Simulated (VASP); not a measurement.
# GaN (P6/mmm) in VASP: relaxation of cell and atoms with PBE

Aim: the relaxation of cell and atoms of GaN with PBE.

Everything below comes from runs of VASP 6.6.1. Logs are shortened: lines on timing, memory, paths and dates and some standing lists are left out, and cuts for length are marked.

**1. The cell of the first run**

Symmetry: P6/mmm, No. 191, hexagonal system. Conventional cell: a = 4.719 Å, b = 4.719 Å, c = 3.389 Å, α = 90.00°, β = 90.00°, γ = 120.00°. Ga (site symmetry 6/mmm) has 2 N at 1.69 Å within 2.3 Å. N (site symmetry 6/mmm) has 2 Ga at 1.69 Å within 2.3 Å.

The cell was generated, and may not be a known phase.

**2. Relaxation of cell and atoms, PBE**

The input, INCAR:

```
SYSTEM = GaN
PREC = Accurate
ENCUT = 800
EDIFF = 1E-7
ISMEAR = 0
SIGMA = 0.02
LREAL = .False.
LASPH = .True.
NELM = 300
ALGO = All
ISIF = 3
LWAVE = .False.
LCHARG = .False.
GGA = PE
IBRION = 2
NSW = 100
EDIFFG = -0.01
GGA_COMPAT = .False.
NELMIN = 4
ISEARCH = 1
KPAR = 4
```

The input, KPOINTS:

```
Automatic mesh
0
Gamma
  6 6 8
  0 0 0
```

The input, POSCAR:

```
GaN
1.0
    4.7187930651      0.0000000000      0.0000000000
   -2.3593965326      4.0865946696      0.0000000000
    0.0000000000      0.0000000000      3.3889834559
Ga N
1 1
Direct
    0.0000000000      0.0000000000      0.5000000000
    0.0000000000      0.0000000000      0.0000000000
```

Potentials or basis: VASP PAW PBE potentials, release 64 (Ga_d, N).

Command:

```sh
$ cat potpaw_PBE.64/Ga_d/POTCAR potpaw_PBE.64/N/POTCAR > POTCAR
$ mpirun -np 4 vasp_std > vasp.out
```

OUTCAR:

```text
SYSTEM = GaN
   PREC = Accurate
   ENCUT = 800
   EDIFF = 1E-7
   ISMEAR = 0
   LREAL = .False.
   LASPH = .True.
   NELM = 300
   ISIF = 3
   GGA = PE
   IBRION = 2
   NSW = 100
   EDIFFG = -0.01
   NELMIN = 4

 ion  position               nearest neighbor table
   1  0.000  0.000  0.500-   2 1.69   2 1.69
   2  0.000  0.000  0.000-   1 1.69   1 1.69

  LATTYP: Found a hexagonal cell.
 ALAT       =     4.7187930651
 C/A-ratio  =     0.7181886150

  Lattice vectors:

 A1 = (   4.7187930651,   0.0000000000,   0.0000000000)
 A2 = (  -2.3593965326,   4.0865946696,   0.0000000000)
 A3 = (   0.0000000000,   0.0000000000,   3.3889834559)

Analysis of symmetry for initial positions (statically):
=====================================================================
 Subroutine PRICEL returns:
 Original cell was already a primitive cell.

 Routine SETGRP: Setting up the symmetry group for a
 hexagonal supercell.

 Subroutine GETGRP returns: Found 24 space group operations
 (whereof 24 operations were pure point group operations)
 out of a pool of 24 trial point group operations.

The static configuration has the point symmetry D_6h.

Analysis of symmetry for dynamics (positions and initial velocities):
=====================================================================
 Subroutine PRICEL returns:
 Original cell was already a primitive cell.

 Routine SETGRP: Setting up the symmetry group for a
 hexagonal supercell.

 Subroutine GETGRP returns: Found 24 space group operations
 (whereof 24 operations were pure point group operations)
 out of a pool of 24 trial point group operations.

The dynamic configuration has the point symmetry D_6h.

 Subroutine INISYM returns: Found 24 space group operations
 (whereof 24 operations are pure point group operations),
 and found     1 'primitive' translations

----------------------------------------------------------------------------------------

                                     Primitive cell

  volume of cell :      65.3525

  direct lattice vectors                    reciprocal lattice vectors
     4.718793065  0.000000000  0.000000000     0.211918596  0.122351258  0.000000000
    -2.359396533  4.086594670  0.000000000     0.000000000  0.244702517  0.000000000
     0.000000000  0.000000000  3.388983456     0.000000000  0.000000000  0.295073733

  length of vectors
     4.718793065  4.718793065  3.388983456     0.244702517  0.244702517  0.295073733

  position of ions in fractional coordinates (direct lattice)
     0.000000000  0.000000000  0.500000000
     0.000000000  0.000000000  0.000000000

  ion indices of the primitive-cell ions
   primitive index   ion index
                 1           1
                 2           2

----------------------------------------------------------------------------------------

 KPOINTS: Automatic mesh

Automatic generation of k-mesh.
 Grid dimensions read from file:
 generate k-points for:    6    6    8

 Generating k-lattice:

  Cartesian coordinates                     Fractional coordinates (reciprocal lattice)
     0.035319766  0.020391876  0.000000000     0.166666667  0.000000000  0.000000000
     0.000000000  0.040783753  0.000000000     0.000000000  0.166666667  0.000000000
     0.000000000  0.000000000  0.036884217     0.000000000  0.000000000  0.125000000

  Length of vectors
     0.040783753  0.040783753  0.036884217

  Shift w.r.t. Gamma in fractional coordinates (k-lattice)
     0.000000000  0.000000000  0.000000000

 Subroutine IBZKPT returns following result:
 ===========================================

 Found     35 irreducible k-points:

 Following reciprocal coordinates:
            Coordinates               Weight
  0.000000  0.000000  0.000000      1.000000
  0.166667  0.000000  0.000000      6.000000
  0.333333  0.000000  0.000000      6.000000
  0.500000  0.000000  0.000000      3.000000
  0.166667  0.166667  0.000000      6.000000
  0.333333  0.166667  0.000000     12.000000
[... 16 lines left out ...]
  0.166667  0.000000  0.375000     12.000000
  0.333333  0.000000  0.375000     12.000000
 [... further k-points ...]
   k-points           NKPTS =     35   k-points in BZ     NKDIM =     35   number of bands    NBANDS=     13
   number of dos      NEDOS =    301   number of ions     NIONS =      2
   total plane-waves  NPLWV =  73728
   dimension x,y,z NGX =    48 NGY =   48 NGZ =   32
   dimension x,y,z NGXF=    96 NGYF=   96 NGZF=   64
   ions per type =               1   1
   NGX,Y,Z   is equivalent  to a cutoff of  16.91, 16.91, 15.70 a.u.
   NGXF,Y,Z  is equivalent  to a cutoff of  33.82, 33.82, 31.40 a.u.
 SYSTEM =  GaN
   PREC   = accura    normal or accurate (medium, high low for compatibility)
   ISTART =      0    job   : 0-new  1-cont  2-samecut
   ICHARG =      2    charge: 1-file 2-atom 10-const
   ISPIN  =      1    spin polarized calculation?
   LNONCOLLINEAR =      F non collinear calculations
   LSORBIT =      F    spin-orbit coupling
   LASPH  =      T    aspherical Exc in radial PAW
   ENCUT  =  800.0 eV  58.80 Ry    7.67 a.u.  10.88 10.88  7.82*2*pi/ulx,y,z
   NELM   =    300;   NELMIN=  4; NELMDL= -5     # of ELM steps
   EDIFF  = 0.1E-06   stopping-criterion for ELM
   LREAL  =      F    real-space projection
   EDIFFG = -.1E-01   stopping-criterion for IOM
   NSW    =    100    number of steps for IOM
   IBRION =      2    ionic relax: 0-MD 1-quasi-New 2-CG
   NFREE  =      1    steps in history (QN), initial steepest desc. (CG)
   ISIF   =      3    stress and relaxation
   ISYM   =      2    0-nonsym 1-usesym 2-fastsym
   POTIM  = 0.5000    time-step for ionic-motion
   TEBEG  =    0.0;   TEEND  =   0.0 temperature during run
   PSTRESS=    0.0 pullay stress
   NELECT =      18.0000    total number of electrons
   NUPDOWN=      -1.0000    fix difference up-down
   EMIN   =  10.00;   EMAX   =-10.00  energy-range for DOS
   EFERMI =   0.00;   METHOD = LEGACY
   ISMEAR =     0;   SIGMA  =   0.02  broadening in eV -4-tet -1-fermi 0-gaus
   EFERMI_NEDOS =   21; number of points for ismear=-14 and -15
   IALGO  =     58    algorithm
   IMIX   =      4    mixing-type and parameters
     AMIX     =   0.40;   BMIX     =  1.00
     AMIX_MAG =   1.60;   BMIX_MAG =  1.00
  volume/ion in A,a.u.               =      32.68       220.51
  Fermi-wavevector in a.u.,A,eV,Ry     =   1.065152  2.012846 15.436480  1.134549
  Thomas-Fermi vector in A             =   2.200694
   LORBIT       =      0    0 simple, 1 ext, 2 COOP (PROOUT), +10 PAW based schemes
   GGA     = PE    functional components
   LHFCALC =     F    Hartree Fock is set to
   AEXX    =    0.0000 exact exchange contribution
   IVDW    =     0    specifies the selected vdW correction
   LEPSILON=     F    determine dielectric tensor
   LRPA    =     F    only Hartree local field effects (RPA)
 conjugate gradient relaxation of ions
 non-spin polarized calculation
 Gauss-broadening in eV      SIGMA  =   0.02
  energy-cutoff  :      800.00
  volume of cell :       65.35
 maximum number of plane-waves:      3399
 NGX is ok and might be reduce to    48

--------------------------------------- Ionic step        1  -------------------------------------------

 number of electron      18.0000004 magnetization

 Free energy of the ion-electron system (eV)
  ---------------------------------------------------
  ext. energy  EPLUGINS =         0.00000000
  ---------------------------------------------------
  free energy    TOTEN  =        -9.45048263 eV

  energy without entropy =       -9.45048263  energy(sigma->0) =       -9.45048263

------------------------ aborting loop because EDIFF is reached ----------------------------------------

  FORCE on cell =-STRESS in cart. coord.  units (eV):
  Direction    XX          YY          ZZ          XY          YZ          ZX
  --------------------------------------------------------------------------------------
  -------------------------------------------------------------------------------------
  Total        0.0710232      0.0710232     -0.3669885     -0.0000000     -0.0000000      0.0000000
  in kB        1.7412004      1.7412004     -8.9970691     -0.0000000     -0.0000000      0.0000000
  external PRESSURE =      -1.8382228 kB  Pullay stress =       0.0000000 kB
[... 89 lines left out ...]
  FREE ENERGIE OF THE ION-ELECTRON SYSTEM (eV)
  ---------------------------------------------------
  free  energy   TOTEN  =        -9.4508634004 eV

  energy  without entropy=       -9.4508634004  energy(sigma->0) =       -9.45086340

[... ionic steps 4 to 8 ...]

--------------------------------------- Ionic step        9  -------------------------------------------

 number of electron      17.9999997 magnetization

------------------------ aborting loop because EDIFF is reached ----------------------------------------
[... 67 lines left out ...]
--------------------------------------- Ionic step       11  -------------------------------------------

 number of electron      17.9999997 magnetization

 Free energy of the ion-electron system (eV)
  ---------------------------------------------------
  ext. energy  EPLUGINS =         0.00000000
  ---------------------------------------------------
  free energy    TOTEN  =        -9.45535496 eV

  energy without entropy =       -9.45535496  energy(sigma->0) =       -9.45535496

 E-fermi :  -1.8893     XC(G=0):  -5.7458

 val. band max:       -2.0275933392   @ k =   0.0000   0.0000   0.5000
 cond. band min:      -0.9257497592   @ k =   0.0000   0.0000   0.0000
 fundamental gap:      1.1018435801
 Fermi energy:        -1.8892980850

 k-point     1 :       0.0000    0.0000    0.0000
  band No.  band energies     occupation
      1     -18.5175      2.00000
      2     -16.4277      2.00000
      3     -16.4277      2.00000
      4     -16.2468      2.00000
      5     -16.2468      2.00000
      6     -13.5985      2.00000
      7      -5.8472      2.00000
      8      -3.7113      2.00000
      9      -3.7113      2.00000
     10      -0.9257      0.00000
     11       4.2612      0.00000
     12       5.7007      0.00000
     13       5.7007      0.00000
[... 354 lines left out ...]
  band No.  band energies     occupation
      1     -17.4005      2.00000
      2     -16.4246      2.00000
      3     -16.4238      2.00000
      4     -16.3495      2.00000
      5     -16.3491      2.00000
      6     -14.7080      2.00000
      7      -8.2427      2.00000
      8      -2.5882      2.00000
      9      -2.4156      2.00000
     10       1.7298      0.00000
     11       2.7702      0.00000
     12       3.7070      0.00000
     13       6.1056      0.00000

 [... further k-points ...]

------------------------ aborting loop because EDIFF is reached ----------------------------------------

  FORCE on cell =-STRESS in cart. coord.  units (eV):
  Direction    XX          YY          ZZ          XY          YZ          ZX
  --------------------------------------------------------------------------------------
  -------------------------------------------------------------------------------------
  Total        0.0009779      0.0009779      0.0005571     -0.0000000      0.0000000      0.0000000
  in kB        0.0208916      0.0208916      0.0119001     -0.0000000      0.0000000      0.0000000
  external PRESSURE =       0.0178945 kB  Pullay stress =       0.0000000 kB
[... 17 lines left out ...]
  FREE ENERGIE OF THE ION-ELECTRON SYSTEM (eV)
  ---------------------------------------------------
  free  energy   TOTEN  =        -9.4553549590 eV

  energy  without entropy=       -9.4553549590  energy(sigma->0) =       -9.45535496

 reached required accuracy - stopping structural energy minimisation
```

It took 5.3 min on 4 MPI ranks of Intel Xeon Platinum 8259CL at 2.50GHz (Skylake/Cascade Lake), shared host; peak memory 0.34 GiB.

What came out:

| Item | Value |
| --- | --- |
| Free energy | -9.4554 eV |
| Relaxed volume | 37.50 Å³/atom |
| Relaxed cell | a = 5.059 Å, b = 5.059 Å, c = 3.384 Å, α = 90.00°, β = 90.00°, γ = 120.00° |
| Space group after relaxing (to 0.1 Å) | P6/mmm (No. 191) |
| Energy gained by relaxing | 2.4 meV/atom |
| Ionic steps | 11 |
| Pressure after relaxing | 0.0 GPa |
| Band gap on the k mesh | 1.10 eV (least direct gap 2.79 eV) |

The path:
```csv
step,energy change (eV),largest force (eV/Å),pressure (GPa),volume (Å³)
1,0.0000,0.0000,-0.18,65.35
2,0.0048,0.0000,1.36,65.00
3,-0.0004,0.0000,0.14,65.28
4,-0.0006,0.0000,0.13,65.48
5,-0.0012,0.0000,0.12,66.08
6,-0.0022,0.0000,0.10,67.29
7,-0.0037,0.0000,0.05,69.74
8,-0.0049,0.0000,-0.02,74.78
9,-0.0049,0.0000,-0.02,75.00
10,-0.0006,0.0000,0.96,74.91
11,-0.0049,0.0000,0.00,75.00
```

Final structure:
```
Ga N
1.0
     5.05915    0.00000    0.00000
    -2.52958    4.38136    0.00000
     0.00000    0.00000    3.38351
Ga N
1 1
Direct
  0.00000 0.00000 0.50000
  0.00000 0.00000 0.00000
```

A k mesh can miss the band edges.
